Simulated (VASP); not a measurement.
A run of VASP 6.6.1 is set up as follows.

The input INCAR:

```
  PREC = Accurate
  ENCUT = 520
  EDIFF = 1E-6
  ISMEAR = 0
  SIGMA = 0.05
  LREAL = F
  LASPH = T
  NELM = 100
  ALGO = Normal
  ISIF = 2
  LWAVE = F
  LCHARG = T
  LELF = T
  LVHAR = T
  NBANDS = 25
```

File KPOINTS:

```
regular mesh
0
Gamma
  6 6 6
```

POSCAR

```
CsSiI3
1.0
    4.1738707129      2.4097853797      3.8132045511
   -4.1738707129      2.4097853797      3.8132045511
    0.0000000000     -4.8195707593      3.8132045511
Cs Si I
1 1 3
Direct
    0.0010120000      0.0010120000      0.0010120000
    0.4626670000      0.4626670000      0.4626670000
    0.5018760000      0.5018760000      0.0293840000
    0.5018760000      0.0293840000      0.5018760000
    0.0293840000      0.5018760000      0.5018760000
```

Potentials or basis: VASP PAW LDA potentials, release 64 (Cs_sv, Si, I).

The run is started by

```sh
$ cat potpaw_LDA.64/Cs_sv/POTCAR potpaw_LDA.64/Si/POTCAR potpaw_LDA.64/I/POTCAR > POTCAR
$ mpirun -np 1 vasp_std > vasp.out
```

Task: What does it give for the band gap on the k mesh?

Result: 0.87 eV.

Task: Predict the largest force.

Result: 0.104 eV/Å.

Task: What does it give for the pressure?

Result: -1.7 GPa.

Stress tensor (GPa, compression positive):
```
-1.53  0.00  0.00
 0.00 -1.53  0.00
 0.00  0.00 -1.97
```

Caveat: spin-orbit coupling is left out, which moves the levels of the heavy elements. A k mesh can miss the band edges.

The LDA single point behind this (5 atoms in its input) took 93 s of wall time on one MPI rank of AMD EPYC 9R45 (Zen 5). The host was shared with other jobs, which can slow a run.
